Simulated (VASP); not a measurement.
# AlN in VASP: single point with LDA

Aim: the single point of AlN with LDA.

All numbers are computed with VASP 6.6.1; they aren't measurements. Logs are shortened: lines on timing, memory, paths and dates and some standing lists are left out, and cuts for length are marked.

## Step 1: The cell of the first run

The typed cell holds 16 atoms: a = 6.260 Å, b = 6.260 Å, c = 5.018 Å, α = 90.00°, β = 90.00°, γ = 120.00°.

## Step 2: Single point, LDA

INCAR reads:

```
ALGO = Normal
EDIFF = 1E-6
ENCUT = 600
GGA = CA
GGA_COMPAT = False
ISIF = 2
ISMEAR = -1
LASPH = True
LCHARG = True
LELF = True
LREAL = False
LVHAR = True
LWAVE = False
NBANDS = 46
NELM = 120
PREC = Accurate
SIGMA = 0.01
```

KPOINTS reads:

```
Automatic mesh
0
Gamma
  1 1 2
  0.25 0.25 0.25
```

POSCAR reads:

```
AlN
1.0
    6.2604124010      0.0000000606      0.0000000000
   -3.1302062500      5.4216761488      0.0000000000
    0.0000000000      0.0000000000      5.0180581700
Al N
8 8
Direct
    0.3335503490      0.1664676804      0.5000246546
    0.3335503490      0.6664676804      0.5000246546
    0.8335503490      0.1664676804      0.5000246546
    0.8335503490      0.6664676804      0.5000246546
    0.1664676804      0.3335503490      0.0000246546
    0.1664676804      0.8335503490      0.0000246546
    0.6664676804      0.3335503490      0.0000246546
    0.6664676804      0.8335503490      0.0000246546
    0.3319623629      0.1680196077      0.8799753454
    0.1680196077      0.3319623629      0.3799753454
    0.3319623629      0.6680196077      0.8799753454
    0.1680196077      0.8319623629      0.3799753454
    0.8319623629      0.1680196077      0.8799753454
    0.6680196077      0.3319623629      0.3799753454
    0.8319623629      0.6680196077      0.8799753454
    0.6680196077      0.8319623629      0.3799753454
```

Potentials or basis: VASP PAW LDA potentials, release 64 (Al, N).

Launch:

```sh
$ cat potpaw_LDA.64/Al/POTCAR potpaw_LDA.64/N/POTCAR > POTCAR
$ mpirun -np 1 vasp_std > vasp.out
```

OUTCAR:

```text
EDIFF = 1E-6
   ENCUT = 600
   GGA = CA
   ISIF = 2
   ISMEAR = -1
   LASPH = True
   LREAL = False
   NELM = 120
   PREC = Accurate

 ion  position               nearest neighbor table
   1  0.334  0.166  0.500-  10 1.89   9 1.91  14 1.91  12 1.91   6 3.09   6 3.09   7 3.09   7 3.09
                             5 3.09   5 3.09   2 3.13   2 3.13   3 3.13   3 3.13   4 3.13   4 3.13
   2  0.334  0.666  0.500-  12 1.89  11 1.91  16 1.91  10 1.91   5 3.09   5 3.09   8 3.09   8 3.09
                             6 3.09   6 3.09   1 3.13   1 3.13   4 3.13   4 3.13   3 3.13   3 3.13
   3  0.834  0.166  0.500-  14 1.89  13 1.91  10 1.91  16 1.91   8 3.09   8 3.09   5 3.09   5 3.09
                             7 3.09   7 3.09   4 3.13   4 3.13   1 3.13   1 3.13   2 3.13   2 3.13
   4  0.834  0.666  0.500-  16 1.89  15 1.91  12 1.91  14 1.91   7 3.09   7 3.09   6 3.09   6 3.09
                             8 3.09   8 3.09   3 3.13   3 3.13   2 3.13   2 3.13   1 3.13   1 3.13
   5  0.166  0.334  0.000-   9 1.89  10 1.91  11 1.91  13 1.91   2 3.09   2 3.09   3 3.09   3 3.09
                             1 3.09   1 3.09   6 3.13   6 3.13   7 3.13   7 3.13   8 3.13   8 3.13
   6  0.166  0.834  0.000-  11 1.89  12 1.91   9 1.91  15 1.91   1 3.09   1 3.09   4 3.09   4 3.09
                             2 3.09   2 3.09   5 3.13   5 3.13   8 3.13   8 3.13   7 3.13   7 3.13
   7  0.666  0.334  0.000-  13 1.89  14 1.91  15 1.91   9 1.91   4 3.09   4 3.09   1 3.09   1 3.09
                             3 3.09   3 3.09   8 3.13   8 3.13   5 3.13   5 3.13   6 3.13   6 3.13
   8  0.666  0.834  0.000-  15 1.89  16 1.91  13 1.91  11 1.91   3 3.09   3 3.09   2 3.09   2 3.09
                             4 3.09   4 3.09   7 3.13   7 3.13   6 3.13   6 3.13   5 3.13   5 3.13
   9  0.332  0.168  0.880-   5 1.89   1 1.91   6 1.91   7 1.91
  10  0.168  0.332  0.380-   1 1.89   5 1.91   3 1.91   2 1.91
  11  0.332  0.668  0.880-   6 1.89   2 1.91   5 1.91   8 1.91
  12  0.168  0.832  0.380-   2 1.89   6 1.91   4 1.91   1 1.91
  13  0.832  0.168  0.880-   7 1.89   3 1.91   8 1.91   5 1.91
  14  0.668  0.332  0.380-   3 1.89   7 1.91   1 1.91   4 1.91
  15  0.832  0.668  0.880-   8 1.89   4 1.91   7 1.91   6 1.91
  16  0.668  0.832  0.380-   4 1.89   8 1.91   2 1.91   3 1.91

  LATTYP: Found a hexagonal cell.
 ALAT       =     6.2604124010
 C/A-ratio  =     0.8015539310

  Lattice vectors:

 A1 = (   6.2604124010,   0.0000000606,   0.0000000000)
 A2 = (  -3.1302062500,   5.4216761488,   0.0000000000)
 A3 = (   0.0000000000,   0.0000000000,   5.0180581700)

Analysis of symmetry for initial positions (statically):
=====================================================================
 Subroutine PRICEL returns following result:

  LATTYP: Found a hexagonal cell.
 ALAT       =     3.1302062005
 C/A-ratio  =     1.6031078621

  Lattice vectors:

 A1 = (   3.1302062005,   0.0000000303,   0.0000000000)
 A2 = (  -1.5651031250,   2.7108380744,   0.0000000000)
 A3 = (   0.0000000000,   0.0000000000,   5.0180581700)

   4 primitive cells build up your supercell.

 Routine SETGRP: Setting up the symmetry group for a
 hexagonal supercell.

 Subroutine GETGRP returns: Found  2 space group operations
 (whereof  1 operations were pure point group operations)
 out of a pool of 24 trial point group operations.

The static configuration has the point symmetry C_1 .
 The point group associated with its full space group is C_1h.

Analysis of symmetry for dynamics (positions and initial velocities):
=====================================================================
 Subroutine PRICEL returns following result:

  LATTYP: Found a hexagonal cell.
 ALAT       =     3.1302062005
 C/A-ratio  =     1.6031078621

  Lattice vectors:

 A1 = (   3.1302062005,   0.0000000303,   0.0000000000)
 A2 = (  -1.5651031250,   2.7108380744,   0.0000000000)
 A3 = (   0.0000000000,   0.0000000000,   5.0180581700)

   4 primitive cells build up your supercell.

 Routine SETGRP: Setting up the symmetry group for a
 hexagonal supercell.

 Subroutine GETGRP returns: Found  2 space group operations
 (whereof  1 operations were pure point group operations)
 out of a pool of 24 trial point group operations.

The dynamic configuration has the point symmetry C_1 .
 The point group associated with its full space group is C_1h.

 Subroutine INISYM returns: Found  2 space group operations
 (whereof  1 operations are pure point group operations),
 and found     4 'primitive' translations

----------------------------------------------------------------------------------------

                                     Primitive cell

  volume of cell :      42.5806

  direct lattice vectors                    reciprocal lattice vectors
     3.130206200  0.000000030  0.000000000     0.319467770  0.184444807  0.000000000
    -1.565103125  2.710838074  0.000000000    -0.000000004  0.368889608  0.000000000
     0.000000000  0.000000000  5.018058170     0.000000000  0.000000000  0.199280273

  length of vectors
     3.130206200  3.130206200  5.018058170     0.368889608  0.368889608  0.199280273

  position of ions in fractional coordinates (direct lattice)
     0.667100698  0.332935361  0.500024655
     0.332935361  0.667100698  0.000024655
     0.663924726  0.336039215  0.879975345
     0.336039215  0.663924726  0.379975345

  ion indices of the primitive-cell ions
   primitive index   ion index
                 1           1
                 2           5
                 3           9
                 4          10

----------------------------------------------------------------------------------------

 KPOINTS: Automatic mesh

Automatic generation of k-mesh.
 Grid dimensions read from file:
 generate k-points for:    1    1    2

 Generating k-lattice:

  Cartesian coordinates                     Fractional coordinates (reciprocal lattice)
     0.159733885  0.092222403  0.000000000     1.000000000  0.000000000  0.000000000
    -0.000000002  0.184444804  0.000000000     0.000000000  1.000000000  0.000000000
     0.000000000  0.000000000  0.099640136     0.000000000  0.000000000  0.500000000

  Length of vectors
     0.184444804  0.184444804  0.099640136

  Shift w.r.t. Gamma in fractional coordinates (k-lattice)
     0.250000000  0.250000000  0.250000000

 Subroutine IBZKPT returns following result:
 ===========================================

 Found      8 irreducible k-points:

 Following reciprocal coordinates:
            Coordinates               Weight
  0.250000  0.250000  0.125000      2.000000
 -0.250000  0.500000  0.125000      4.000000
  0.500000  0.250000  0.125000      4.000000
 -0.250000 -0.250000  0.125000      2.000000
  0.250000  0.250000 -0.375000      2.000000
 -0.250000  0.500000 -0.375000      4.000000
  0.500000  0.250000 -0.375000      4.000000
 -0.250000 -0.250000 -0.375000      2.000000
   k-points           NKPTS =      8   k-points in BZ     NKDIM =      8   number of bands    NBANDS=     46
   number of dos      NEDOS =    301   number of ions     NIONS =     16
   total plane-waves  NPLWV = 100000
   dimension x,y,z NGX =    50 NGY =   50 NGZ =   40
   dimension x,y,z NGXF=   100 NGYF=  100 NGZF=   80
   ions per type =               8   8
   NGX,Y,Z   is equivalent  to a cutoff of  13.28, 13.28, 13.25 a.u.
   NGXF,Y,Z  is equivalent  to a cutoff of  26.56, 26.56, 26.50 a.u.
 SYSTEM =  unknown system
   PREC   = accura    normal or accurate (medium, high low for compatibility)
   ISTART =      0    job   : 0-new  1-cont  2-samecut
   ICHARG =      2    charge: 1-file 2-atom 10-const
   ISPIN  =      1    spin polarized calculation?
   LNONCOLLINEAR =      F non collinear calculations
   LSORBIT =      F    spin-orbit coupling
   LASPH  =      T    aspherical Exc in radial PAW
   ENCUT  =  600.0 eV  44.10 Ry    6.64 a.u.  12.50 12.50 10.02*2*pi/ulx,y,z
   NELM   =    120;   NELMIN=  2; NELMDL= -5     # of ELM steps
   EDIFF  = 0.1E-05   stopping-criterion for ELM
   LREAL  =      F    real-space projection
   EDIFFG = 0.1E-04   stopping-criterion for IOM
   NSW    =      0    number of steps for IOM
   IBRION =     -1    ionic relax: 0-MD 1-quasi-New 2-CG
   NFREE  =      0    steps in history (QN), initial steepest desc. (CG)
   ISIF   =      2    stress and relaxation
   ISYM   =      2    0-nonsym 1-usesym 2-fastsym
   POTIM  = 0.5000    time-step for ionic-motion
   TEBEG  =    0.0;   TEEND  =   0.0 temperature during run
   PSTRESS=    0.0 pullay stress
   NELECT =      64.0000    total number of electrons
   NUPDOWN=      -1.0000    fix difference up-down
   EMIN   =  10.00;   EMAX   =-10.00  energy-range for DOS
   EFERMI =   0.00;   METHOD = LEGACY
   ISMEAR =    -1;   SIGMA  =   0.01  broadening in eV -4-tet -1-fermi 0-gaus
   EFERMI_NEDOS =   21; number of points for ismear=-14 and -15
   IALGO  =     38    algorithm
   IMIX   =      4    mixing-type and parameters
     AMIX     =   0.40;   BMIX     =  1.00
     AMIX_MAG =   1.60;   BMIX_MAG =  1.00
  volume/ion in A,a.u.               =      10.65        71.84
  Fermi-wavevector in a.u.,A,eV,Ry     =   1.181347  2.232422 18.988023  1.395580
  Thomas-Fermi vector in A             =   2.317622
   LORBIT       =      0    0 simple, 1 ext, 2 COOP (PROOUT), +10 PAW based schemes
   GGA     = CA    functional components
   LHFCALC =     F    Hartree Fock is set to
   AEXX    =    0.0000 exact exchange contribution
   IVDW    =     0    specifies the selected vdW correction
   LEPSILON=     F    determine dielectric tensor
   LRPA    =     F    only Hartree local field effects (RPA)
 non-spin polarized calculation
  energy-cutoff  :      600.00
  volume of cell :      170.32
 maximum number of plane-waves:      5682
   NGX = 25   NGY = 25   NGZ = 21

 number of electron      64.0000000 magnetization

 Free energy of the ion-electron system (eV)
  ---------------------------------------------------
  ext. energy  EPLUGINS =         0.00000000
  ---------------------------------------------------
  free energy    TOTEN  =      -132.76947637 eV

  energy without entropy =     -132.76947637  energy(sigma->0) =     -132.76947637

 E-fermi :   5.5551     XC(G=0): -11.1712

 val. band max:        5.2923973267   @ k =  -0.2500  -0.2500   0.1250
 cond. band min:      10.8842666621   @ k =  -0.2500   0.5000   0.1250
 fundamental gap:      5.5918693353
 Fermi energy:         5.5550733108

 k-point     1 :       0.2500    0.2500    0.1250
  band No.  band energies     occupation
      1      -8.6319      2.00000
      2      -7.9808      2.00000
      3      -7.9808      2.00000
      4      -6.9145      2.00000
      5      -6.9110      2.00000
      6      -6.6529      2.00000
[... 36 lines left out ...]
     43      14.0230      0.00000
     44      14.5170      0.00000

 k-point     2 :      -0.2500    0.5000    0.1250
  band No.  band energies     occupation
      1      -8.6298      2.00000
      2      -7.9844      2.00000
      3      -7.9770      2.00000
      4      -6.9427      2.00000
      5      -6.9133      2.00000
      6      -6.6522      2.00000
[... 36 lines left out ...]
     43      14.0641      0.00000
     44      14.4877      0.00000

 k-point     3 :       0.5000    0.2500    0.1250
  band No.  band energies     occupation
      1      -8.6298      2.00000
      2      -7.9844      2.00000
      3      -7.9770      2.00000
      4      -6.9427      2.00000
      5      -6.9133      2.00000
      6      -6.6522      2.00000
[... 224 lines left out ...]
     43      14.3608      0.00000
     44      14.4868      0.00000

 k-point     8 :      -0.2500   -0.2500   -0.3750
  band No.  band energies     occupation
      1      -8.2156      2.00000
      2      -7.6336      2.00000
      3      -7.6336      2.00000
      4      -7.5210      2.00000
      5      -7.0859      2.00000
      6      -7.0859      2.00000
[... 36 lines left out ...]
     43      14.3740      0.00000
     44      14.4493      0.00000
 [bands above 44 left out]

------------------------ aborting loop because EDIFF is reached ----------------------------------------

  FORCE on cell =-STRESS in cart. coord.  units (eV):
  Direction    XX          YY          ZZ          XY          YZ          ZX
  --------------------------------------------------------------------------------------
  -------------------------------------------------------------------------------------
  Total       -9.8208296    -10.7999193     -5.3151777     -0.8479165     -0.0034321     -0.0019815
  in kB      -92.3818275   -101.5918533    -49.9984060     -7.9761160     -0.0322851     -0.0186398
  external PRESSURE =     -81.3240289 kB  Pullay stress =       0.0000000 kB

 VOLUME and BASIS-vectors are now :
 -----------------------------------------------------------------------------
  energy-cutoff  :      600.00
  volume of cell :      170.32
      direct lattice vectors                 reciprocal lattice vectors
     6.260412401  0.000000061  0.000000000     0.159733885  0.092222403  0.000000000
    -3.130206250  5.421676149  0.000000000    -0.000000002  0.184444804  0.000000000
     0.000000000  0.000000000  5.018058170     0.000000000  0.000000000  0.199280273

 POSITION                                       TOTAL-FORCE (eV/Angst)
 -----------------------------------------------------------------------------------
      1.56708      0.90253      2.50915         0.111342     -0.066004      0.018958
      0.00198      3.61337      2.50915         0.111342     -0.066004      0.018958
      4.69729      0.90253      2.50915         0.111342     -0.066004      0.018958
      3.13219      3.61337      2.50915         0.111342     -0.066004      0.018958
     -0.00193      1.80840      0.00012        -0.112831      0.063423      0.018958
     -1.56703      4.51924      0.00012        -0.112831      0.063423      0.018958
[... 8 lines left out ...]
      3.11739      3.62179      4.41577         0.176238     -0.100031     -0.018958
      1.57786      4.51063      1.90674        -0.174748      0.102611     -0.018958
 -----------------------------------------------------------------------------------
    total drift:                                0.000004      0.000007      0.003099

  FREE ENERGIE OF THE ION-ELECTRON SYSTEM (eV)
  ---------------------------------------------------
  free  energy   TOTEN  =      -132.7694763726 eV

  energy  without entropy=     -132.7694763726  energy(sigma->0) =     -132.76947637
```

Run time: 66 s. Hardware: 1 thread of Intel Xeon 8481C, shared host; peak memory 0.26 GiB.

Results:

```
Free energy            : -132.7695 eV
Pressure               : -8.1 GPa
Largest force          : 0.204 eV/Å
Band gap on the k mesh : 5.59 eV
```

Forces in eV/Å, atoms in the order of the input:
```
Al   0.111 -0.066  0.019
Al   0.111 -0.066  0.019
Al   0.111 -0.066  0.019
Al   0.111 -0.066  0.019
Al  -0.113  0.063  0.019
Al  -0.113  0.063  0.019
Al  -0.113  0.063  0.019
Al  -0.113  0.063  0.019
N    0.176 -0.100 -0.019
N   -0.175  0.103 -0.019
N    0.176 -0.100 -0.019
N   -0.175  0.103 -0.019
N    0.176 -0.100 -0.019
N   -0.175  0.103 -0.019
N    0.176 -0.100 -0.019
N   -0.175  0.103 -0.019
```

Caveat: the k points lie up to 0.58 Å⁻¹ apart; a shifted mesh leaves out Γ, where band edges can lie.
